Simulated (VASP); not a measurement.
# SiMo3 (Pm-3n) in VASP: relaxation of the atoms with PBE

Aim: the relaxation of the atoms of SiMo3 with PBE.

All numbers are computed with VASP 6.6.1; they aren't measurements. Logs are shortened: lines on timing, memory, paths and dates and some standing lists are left out, and cuts for length are marked.

## Step 1: The cell of the first run

It takes space group Pm-3n (No. 223, cubic). The conventional cell has a = 4.889 Å, b = 4.889 Å, c = 4.889 Å, α = 90.00°, β = 90.00°, γ = 90.00°. Si (site symmetry m-3) has 12 Mo at 2.73 Å within 3.6 Å. Mo (site symmetry -4m2) has 10 Mo at 2.44 to 2.99 Å and 4 Si at 2.73 Å within 3.2 Å.

## Step 2: Relaxation of the atoms, PBE

Input file INCAR:

```
SYSTEM = SiMo3
PREC = Accurate
ENCUT = 450
EDIFF = 1E-7
ISMEAR = -1
SIGMA = 0.05
LREAL = .False.
LASPH = .True.
NELM = 120
ALGO = Normal
ISIF = 2
LWAVE = .False.
LCHARG = .False.
GGA = PE
IBRION = 2
NSW = 80
EDIFFG = -0.02
GGA_COMPAT = .False.
NELMIN = 4
```

Input file KPOINTS:

```
Automatic mesh
0
Gamma
  7 7 7
  0 0 0
```

Input file POSCAR:

```
SiMo3
1.0
    4.8890000000      0.0000000000      0.0000000000
    0.0000000000      4.8890000000      0.0000000000
    0.0000000000      0.0000000000      4.8890000000
Si Mo
2 6
Direct
    0.0000000000      0.0000000000      0.0000000000
    0.5000000000      0.5000000000      0.5000000000
    0.2500000000      0.0000000000      0.5000000000
    0.5000000000      0.7500000000      0.0000000000
    0.7500000000      0.0000000000      0.5000000000
    0.5000000000      0.2500000000      0.0000000000
    0.0000000000      0.5000000000      0.7500000000
    0.0000000000      0.5000000000      0.2500000000
```

Potentials or basis: VASP PAW PBE potentials, release 64 (Si, Mo_sv).

On the command line:

```console
$ cat potpaw_PBE.64/Si/POTCAR potpaw_PBE.64/Mo_sv/POTCAR > POTCAR
$ mpirun -np 1 vasp_std > vasp.out
```

OUTCAR:

```text
SYSTEM = SiMo3
   PREC = Accurate
   ENCUT = 450
   EDIFF = 1E-7
   ISMEAR = -1
   LREAL = .False.
   LASPH = .True.
   NELM = 120
   ISIF = 2
   GGA = PE
   IBRION = 2
   NSW = 80
   EDIFFG = -0.02
   NELMIN = 4

 ion  position               nearest neighbor table
   1  0.000  0.000  0.000-   3 2.73   4 2.73   5 2.73   6 2.73   7 2.73   8 2.73   3 2.73   5 2.73
                             7 2.73   8 2.73   4 2.73   6 2.73
   2  0.500  0.500  0.500-   3 2.73   4 2.73   5 2.73   6 2.73   7 2.73   8 2.73   4 2.73   6 2.73
                             3 2.73   5 2.73   7 2.73   8 2.73
   3  0.250  0.000  0.500-   5 2.44   5 2.44   1 2.73   1 2.73   2 2.73   2 2.73   8 2.99   4 2.99
                             4 2.99   6 2.99   6 2.99   7 2.99   8 2.99   7 2.99
   4  0.500  0.750  0.000-   6 2.44   6 2.44   1 2.73   2 2.73   2 2.73   1 2.73   8 2.99   5 2.99
                             3 2.99   5 2.99   3 2.99   7 2.99   7 2.99   8 2.99
   5  0.750  0.000  0.500-   3 2.44   3 2.44   1 2.73   1 2.73   2 2.73   2 2.73   8 2.99   4 2.99
                             4 2.99   6 2.99   6 2.99   7 2.99   8 2.99   7 2.99
   6  0.500  0.250  0.000-   4 2.44   4 2.44   1 2.73   2 2.73   2 2.73   1 2.73   8 2.99   3 2.99
                             3 2.99   5 2.99   5 2.99   7 2.99   7 2.99   8 2.99
   7  0.000  0.500  0.750-   8 2.44   8 2.44   1 2.73   2 2.73   1 2.73   2 2.73   3 2.99   4 2.99
                             5 2.99   3 2.99   5 2.99   6 2.99   4 2.99   6 2.99
   8  0.000  0.500  0.250-   7 2.44   7 2.44   1 2.73   2 2.73   1 2.73   2 2.73   3 2.99   4 2.99
                             5 2.99   3 2.99   5 2.99   6 2.99   4 2.99   6 2.99

  LATTYP: Found a simple cubic cell.
 ALAT       =     4.8890000000

  Lattice vectors:

 A1 = (   4.8890000000,   0.0000000000,   0.0000000000)
 A2 = (   0.0000000000,   4.8890000000,   0.0000000000)
 A3 = (   0.0000000000,   0.0000000000,   4.8890000000)

Analysis of symmetry for initial positions (statically):
=====================================================================
 Subroutine PRICEL returns:
 Original cell was already a primitive cell.

 Routine SETGRP: Setting up the symmetry group for a
 simple cubic supercell.

 Subroutine GETGRP returns: Found 48 space group operations
 (whereof 24 operations were pure point group operations)
 out of a pool of 48 trial point group operations.

The static configuration has the point symmetry T_h .
 The point group associated with its full space group is O_h .

Analysis of symmetry for dynamics (positions and initial velocities):
=====================================================================
 Subroutine PRICEL returns:
 Original cell was already a primitive cell.

 Routine SETGRP: Setting up the symmetry group for a
 simple cubic supercell.

 Subroutine GETGRP returns: Found 48 space group operations
 (whereof 24 operations were pure point group operations)
 out of a pool of 48 trial point group operations.

The dynamic configuration has the point symmetry T_h .
 The point group associated with its full space group is O_h .

 Subroutine INISYM returns: Found 48 space group operations
 (whereof 24 operations are pure point group operations),
 and found     1 'primitive' translations

----------------------------------------------------------------------------------------

                                     Primitive cell

  volume of cell :     116.8584

  direct lattice vectors                    reciprocal lattice vectors
     4.889000000  0.000000000  0.000000000     0.204540806  0.000000000  0.000000000
     0.000000000  4.889000000  0.000000000     0.000000000  0.204540806  0.000000000
     0.000000000  0.000000000  4.889000000     0.000000000  0.000000000  0.204540806

  length of vectors
     4.889000000  4.889000000  4.889000000     0.204540806  0.204540806  0.204540806

  position of ions in fractional coordinates (direct lattice)
     0.000000000  0.000000000  0.000000000
     0.500000000  0.500000000  0.500000000
     0.250000000  0.000000000  0.500000000
     0.500000000  0.750000000  0.000000000
     0.750000000  0.000000000  0.500000000
     0.500000000  0.250000000  0.000000000
     0.000000000  0.500000000  0.750000000
     0.000000000  0.500000000  0.250000000

  ion indices of the primitive-cell ions
   primitive index   ion index
                 1           1
                 2           2
                 3           3
                 4           4
                 5           5
                 6           6
                 7           7
                 8           8

----------------------------------------------------------------------------------------

 KPOINTS: Automatic mesh

Automatic generation of k-mesh.
 Grid dimensions read from file:
 generate k-points for:    7    7    7

 Generating k-lattice:

  Cartesian coordinates                     Fractional coordinates (reciprocal lattice)
     0.029220115  0.000000000  0.000000000     0.142857143  0.000000000  0.000000000
     0.000000000  0.029220115  0.000000000     0.000000000  0.142857143  0.000000000
     0.000000000  0.000000000  0.029220115     0.000000000  0.000000000  0.142857143

  Length of vectors
     0.029220115  0.029220115  0.029220115

  Shift w.r.t. Gamma in fractional coordinates (k-lattice)
     0.000000000  0.000000000  0.000000000

 Subroutine IBZKPT returns following result:
 ===========================================

 Found     20 irreducible k-points:

 Following reciprocal coordinates:
            Coordinates               Weight
  0.000000  0.000000  0.000000      1.000000
  0.142857  0.000000  0.000000      6.000000
  0.285714  0.000000  0.000000      6.000000
  0.428571  0.000000  0.000000      6.000000
  0.142857  0.142857  0.000000     12.000000
  0.285714  0.142857  0.000000     24.000000
[... 12 lines left out ...]
  0.428571  0.428571  0.285714     24.000000
  0.428571  0.428571  0.428571      8.000000
   k-points           NKPTS =     20   k-points in BZ     NKDIM =     20   number of bands    NBANDS=     55
   number of dos      NEDOS =    301   number of ions     NIONS =      8
   total plane-waves  NPLWV =  46656
   dimension x,y,z NGX =    36 NGY =   36 NGZ =   36
   dimension x,y,z NGXF=    72 NGYF=   72 NGZF=   72
   ions per type =               2   6
   NGX,Y,Z   is equivalent  to a cutoff of  12.24, 12.24, 12.24 a.u.
   NGXF,Y,Z  is equivalent  to a cutoff of  24.48, 24.48, 24.48 a.u.
 SYSTEM =  SiMo3
   PREC   = accura    normal or accurate (medium, high low for compatibility)
   ISTART =      0    job   : 0-new  1-cont  2-samecut
   ICHARG =      2    charge: 1-file 2-atom 10-const
   ISPIN  =      1    spin polarized calculation?
   LNONCOLLINEAR =      F non collinear calculations
   LSORBIT =      F    spin-orbit coupling
   LASPH  =      T    aspherical Exc in radial PAW
   ENCUT  =  450.0 eV  33.07 Ry    5.75 a.u.   8.46  8.46  8.46*2*pi/ulx,y,z
   NELM   =    120;   NELMIN=  4; NELMDL= -5     # of ELM steps
   EDIFF  = 0.1E-06   stopping-criterion for ELM
   LREAL  =      F    real-space projection
   EDIFFG = -.2E-01   stopping-criterion for IOM
   NSW    =     80    number of steps for IOM
   IBRION =      2    ionic relax: 0-MD 1-quasi-New 2-CG
   NFREE  =      1    steps in history (QN), initial steepest desc. (CG)
   ISIF   =      2    stress and relaxation
   ISYM   =      2    0-nonsym 1-usesym 2-fastsym
   POTIM  = 0.5000    time-step for ionic-motion
   TEBEG  =    0.0;   TEEND  =   0.0 temperature during run
   PSTRESS=    0.0 pullay stress
   NELECT =      92.0000    total number of electrons
   NUPDOWN=      -1.0000    fix difference up-down
   EMIN   =  10.00;   EMAX   =-10.00  energy-range for DOS
   EFERMI =   0.00;   METHOD = LEGACY
   ISMEAR =    -1;   SIGMA  =   0.05  broadening in eV -4-tet -1-fermi 0-gaus
   EFERMI_NEDOS =   21; number of points for ismear=-14 and -15
   IALGO  =     38    algorithm
   IMIX   =      4    mixing-type and parameters
     AMIX     =   0.40;   BMIX     =  1.00
     AMIX_MAG =   1.60;   BMIX_MAG =  1.00
  volume/ion in A,a.u.               =      14.61        98.57
  Fermi-wavevector in a.u.,A,eV,Ry     =   1.511648  2.856601 31.090405  2.285080
  Thomas-Fermi vector in A             =   2.621677
   LORBIT       =      0    0 simple, 1 ext, 2 COOP (PROOUT), +10 PAW based schemes
   GGA     = PE    functional components
   LHFCALC =     F    Hartree Fock is set to
   AEXX    =    0.0000 exact exchange contribution
   IVDW    =     0    specifies the selected vdW correction
   LEPSILON=     F    determine dielectric tensor
   LRPA    =     F    only Hartree local field effects (RPA)
 conjugate gradient relaxation of ions
 non-spin polarized calculation
  energy-cutoff  :      450.00
  volume of cell :      116.86
 maximum number of plane-waves:      2552
 NGX is ok and might be reduce to    36

 number of electron      91.9999979 magnetization

 Free energy of the ion-electron system (eV)
  ---------------------------------------------------
  ext. energy  EPLUGINS =         0.00000000
  ---------------------------------------------------
  free energy    TOTEN  =       -79.01549271 eV

  energy without entropy =      -78.98562579  energy(sigma->0) =      -79.00055925

 E-fermi :  12.7720     XC(G=0): -13.1128

 val. band max:       12.7598050913   @ k =   0.4286   0.2857   0.1429
 cond. band min:      12.7798009217   @ k =   0.4286   0.1429   0.1429
 fundamental gap:      0.0199958303
 Fermi energy:        12.7719933737

 k-point     1 :       0.0000    0.0000    0.0000
  band No.  band energies     occupation
      1     -48.5112      2.00000
      2     -48.3957      2.00000
      3     -48.3957      2.00000
      4     -48.0650      2.00000
      5     -48.0650      2.00000
      6     -48.0650      2.00000
[... 47 lines left out ...]
     54      15.4889      0.00000
     55      15.5089      0.00000

 k-point     2 :       0.1429    0.0000    0.0000
  band No.  band energies     occupation
      1     -48.5020      2.00000
      2     -48.4001      2.00000
      3     -48.3836      2.00000
      4     -48.0835      2.00000
      5     -48.0650      2.00000
      6     -48.0650      2.00000
[... 47 lines left out ...]
     54      15.3847      0.00000
     55      15.4082      0.00000

 k-point     3 :       0.2857    0.0000    0.0000
  band No.  band energies     occupation
      1     -48.4798      2.00000
      2     -48.4124      2.00000
      3     -48.3454      2.00000
      4     -48.1347      2.00000
      5     -48.0650      2.00000
      6     -48.0650      2.00000
[... 920 lines left out ...]
 k-point    19 :       0.4286    0.4286    0.2857
  band No.  band energies     occupation
      1     -48.3685      2.00000
      2     -48.3098      2.00000
      3     -48.2813      2.00000
      4     -48.2197      2.00000
      5     -48.2008      2.00000
      6     -48.1365      2.00000
[... 47 lines left out ...]
     54      14.4883      0.00000
     55      14.6828      0.00000

 k-point    20 :       0.4286    0.4286    0.4286
  band No.  band energies     occupation
      1     -48.3050      2.00000
      2     -48.2897      2.00000
      3     -48.2897      2.00000
      4     -48.2148      2.00000
      5     -48.2148      2.00000
      6     -48.2053      2.00000
[... 47 lines left out ...]
     54      14.4342      0.00000
     55      14.4343      0.00000

------------------------ aborting loop because EDIFF is reached ----------------------------------------

  FORCE on cell =-STRESS in cart. coord.  units (eV):
  Direction    XX          YY          ZZ          XY          YZ          ZX
  --------------------------------------------------------------------------------------
  -------------------------------------------------------------------------------------
  Total        2.0145250      2.0145250      2.0145250      0.0000000      0.0000000     -0.0000000
  in kB       27.6199657     27.6199657     27.6199657      0.0000000      0.0000000     -0.0000000
  external PRESSURE =      27.6199657 kB  Pullay stress =       0.0000000 kB

 VOLUME and BASIS-vectors are now :
 -----------------------------------------------------------------------------
  energy-cutoff  :      450.00
  volume of cell :      116.86
      direct lattice vectors                 reciprocal lattice vectors
     4.889000000  0.000000000  0.000000000     0.204540806  0.000000000  0.000000000
     0.000000000  4.889000000  0.000000000     0.000000000  0.204540806  0.000000000
     0.000000000  0.000000000  4.889000000     0.000000000  0.000000000  0.204540806

 POSITION                                       TOTAL-FORCE (eV/Angst)
 -----------------------------------------------------------------------------------
      0.00000      0.00000      0.00000         0.000000      0.000000     -0.000000
      2.44450      2.44450      2.44450         0.000000      0.000000     -0.000000
      1.22225      0.00000      2.44450        -0.000000     -0.000000      0.000000
      2.44450      3.66675      0.00000         0.000000      0.000000     -0.000000
      3.66675      0.00000      2.44450         0.000000      0.000000      0.000000
      2.44450      1.22225      0.00000        -0.000000     -0.000000     -0.000000
      0.00000      2.44450      3.66675         0.000000      0.000000     -0.000000
      0.00000      2.44450      1.22225         0.000000     -0.000000      0.000000
 -----------------------------------------------------------------------------------
    total drift:                                0.000000      0.000000     -0.000000

  FREE ENERGIE OF THE ION-ELECTRON SYSTEM (eV)
  ---------------------------------------------------
  free  energy   TOTEN  =       -79.0154927146 eV

  energy  without entropy=      -78.9856257860  energy(sigma->0) =      -79.00055925

 reached required accuracy - stopping structural energy minimisation
```

Run time: 2.7 min. Hardware: 1 thread of AMD EPYC 9755, shared host; peak memory 0.21 GiB.

What came out:

- Free energy: -79.0155 eV
- Pressure after relaxing: 2.8 GPa
- Band gap on the k mesh: zero (bands 46 and 47 overlap by 1.97 eV)

Final structure:
```
CELL_PARAMETERS angstrom
4.88900 0.00000 0.00000
0.00000 4.88900 0.00000
0.00000 0.00000 4.88900
ATOMIC_POSITIONS crystal
Si 0.00000 0.00000 0.00000
Si 0.50000 0.50000 0.50000
Mo 0.25000 0.00000 0.50000
Mo 0.50000 0.75000 0.00000
Mo 0.75000 0.00000 0.50000
Mo 0.50000 0.25000 0.00000
Mo 0.00000 0.50000 0.75000
Mo 0.00000 0.50000 0.25000
```

Levels at points of the mesh, in eV from the Fermi level:
```tsv
k point	band 41	band 42	band 43	band 44	band 45	band 46	band 47	band 48	band 49	band 50
(0.00, 0.00, 0.00)	-2.17	-2.17	-1.57	-1.57	1.24	1.24	1.24	2.04	2.36	2.36
```

Caveat: the relaxation stopped at its first step, so nothing moved.
